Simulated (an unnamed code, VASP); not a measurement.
**MgO: VASP beside the unnamed code**

The input INCAR:

```
SYSTEM = MgO
PREC = Accurate
ENCUT = 600
EDIFF = 1E-6
ISMEAR = -1
SIGMA = 0.05
LREAL = .False.
LASPH = .True.
NELM = 120
ALGO = Normal
ISIF = 2
LWAVE = .False.
LCHARG = .True.
GGA = PE
LELF = .True.
LVHAR = .True.
NBANDS = 11
GGA_COMPAT = .False.
```

File KPOINTS:

```
Automatic mesh
0
Gamma
  15 15 15
  0 0 0
```

POSCAR

```
MgO
1.0
    0.0000000000      1.9744770312      1.9744770312
    1.9744770312      0.0000000000      1.9744770312
    1.9744770312      1.9744770312      0.0000000000
Mg O
1 1
Direct
    0.0000000000      0.0000000000      0.0000000000
    0.5000000000      0.5000000000      0.5000000000
```

Input for the unnamed code:

```yaml
crystal:
  lattice:
    - [0.0, 1.9744770312, 1.9744770312]
    - [1.9744770312, 0.0, 1.9744770312]
    - [1.9744770312, 1.9744770312, 0.0]
  atoms:
    - { symbol: Mg, position: [0.0, 0.0, 0.0] }
    - { symbol: O, position: [0.5, 0.5, 0.5] }
kpoints:
  mp_grid: { grid: [15, 15, 15] }
scf:
  occupations: { method: fermi_dirac, width: 0.05 }
hamiltonian:
  xc: pbe
  pseudopotentials: { kind: paw }
output:
  forces: true
  stress: true
  eigenvalues: true
  populations: true
```

Change from the starting cell: volume scaled by 0.8, PAW files.

Alike in both runs: task single point; functional PBE; k mesh 15 × 15 × 15; occupations fermi-dirac, width 0.05 eV; no spin polarisation.

|  | VASP | unnamed code |
| --- | --- | --- |
| version | VASP 6.6.1 | unnamed code |
| potentials or method | VASP PAW PBE potentials, release 64 (Mg, O) | PAW with the unnamed code's default frozen-core files, scalar-relativistic |
| plane-wave cutoff (eV) | 600 | 420 |
| valence electrons in the cell | 8 | 16 |

VASP gave:

```
gap on the k mesh at the Fermi level (eV) : 6.85
pressure (GPa)                            : 51.9
```

Question: What did the unnamed code give for the same quantities?

Answer: gap on the k mesh at the Fermi level (eV): 6.86; pressure (GPa): 52.6.

Both programs put the cell under a high pressure, so it lies far from rest at this level. VASP's potentials hold 8 valence electrons a cell and the unnamed code's 16, so a difference there can come from the potentials and not from the codes.

How long it took:

|  | VASP | unnamed code |
| --- | --- | --- |
| wall time | not given | 1.6 s |
| run on | 1 core | 1 thread |
| processor | Intel Xeon 8481C | Arm Neoverse V2 |
| launch command | `mpirun -np 1 vasp_std > vasp.out` | `dft run input.yaml --threads 1 --pin off --max-ram 2048MiB --backend cpu --events-out ev --progress --plain --runs-dir out` |

Each run was timed once on a host shared with other jobs, which can slow it. A time includes anything else that the run computed. The unnamed code was a development build. These times show the scale of the cost.
